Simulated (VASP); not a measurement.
Input of a VASP 6.6.1 run:

File INCAR:

```
PREC = Accurate ; ENCUT = 600
EDIFF = 1E-6 ; ISMEAR = 0
SIGMA = 0.1 ; LREAL = F
LASPH = T ; NELM = 120
ALGO = Normal ; ISIF = 2
LWAVE = F ; LCHARG = F
GGA = PS ; NBANDS = 9
GGA_COMPAT = F
```

File KPOINTS:

```
Automatic mesh
0
Gamma
  33 33 18
```

Contents of POSCAR:

```
Be
1.0
    2.2550683339      0.0000000000      0.0000000000
   -1.1275341669      1.9529464644      0.0000000000
    0.0000000000      0.0000000000      3.5583499781
Be
2
Direct
    0.3333333333      0.6666666667      0.2500000000
    0.6666666667      0.3333333333      0.7500000000
```

Potentials or basis: VASP PAW PBE potentials, release 64 (Be).

The run is started by

```bash
$ cat potpaw_PBE.64/Be/POTCAR > POTCAR
$ mpirun -np 1 vasp_std > vasp.out
```

(1) Estimate the pressure.

(2) Estimate the band gap on the k mesh.

Results:

(1) 0.4 GPa.

(2) zero (bands 2 and 3 overlap by 2.16 eV).

Caveat: the PAW data sets were made with another functional, which shifts forces and pressure a little.

Time and hardware: the PBEsol single point behind this (2 atoms in its input) took 94 s of wall time on one MPI rank of Intel Xeon 8481C. The host was shared with other jobs.
